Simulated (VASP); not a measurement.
Here is a VASP 6.6.1 calculation.

File INCAR:

```
SYSTEM = Te2Mo
  ALGO = Normal
  EDIFF = 1E-6
  ENCUT = 500
  GGA = RE
  GGA_COMPAT = .False.
  ISIF = 2
  ISMEAR = 0
  ISYM = -1
  IVDW = 12
  KPAR = 1
  LASPH = .True.
  LCHARG = .True.
  LMAXMIX = 4
  LORBIT = 11
  LORBMOM = .True.
  LREAL = .False.
  LSORBIT = .True.
  LVHAR = .True.
  LWAVE = .False.
  MAGMOM = 0 0 0 0 0 0 0 0 0 0 0 0 0 0 0 0 0 0
  NBANDS = 68
  NELM = 200
  PREC = Accurate
  SIGMA = 0.02
```

Contents of KPOINTS:

```
explicit points
288
Reciprocal
  0.04166667   0.04166667   0.25000000 1
  0.04166667   0.04166667   0.75000000 1
  0.04166667   0.12500000   0.25000000 1
  0.04166667   0.12500000   0.75000000 1
  0.04166667   0.20833333   0.25000000 1
  0.04166667   0.20833333   0.75000000 1
[... 280 lines left out ...]
  0.95833333   0.95833333   0.25000000 1
  0.95833333   0.95833333   0.75000000 1
```

POSCAR

```
Te2Mo
1.0
    3.4964011366      0.0000000000      0.0000000000
   -1.7482005683      3.0279722061      0.0000000000
    0.0000000000      0.0000000000     13.7008448454
Te Mo
4 2
Direct
    0.3333333333      0.6666666667      0.6173401534
    0.6666666667      0.3333333333      0.1173401534
    0.3333333333      0.6666666667      0.8826598466
    0.6666666667      0.3333333333      0.3826598466
    0.3333333333      0.6666666667      0.2500000000
    0.6666666667      0.3333333333      0.7500000000
```

Potentials or basis: VASP PAW PBE potentials, release 64 (Te, Mo_sv).

Run with:

```sh
$ cat potpaw_PBE.64/Te/POTCAR potpaw_PBE.64/Mo_sv/POTCAR > POTCAR
$ mpirun -np 8 vasp_ncl > vasp.out
```

(1) What does it give for the pressure?

(2) Predict the net moment.

Results:

(1) -1.8 GPa.

(2) 0.00 μB per cell.

Caveat: the dispersion term is far too large for a dense solid, which distorts pressure and volume; the PAW data sets were made with another functional, which shifts forces and pressure a little.

Cost: the revPBE+D3(BJ) single point with spin-orbit coupling behind this (6 atoms in its input) needed 11 min on 8 MPI ranks of Intel Xeon 6975P-C (Granite Rapids). The host was shared, so the time is rough.
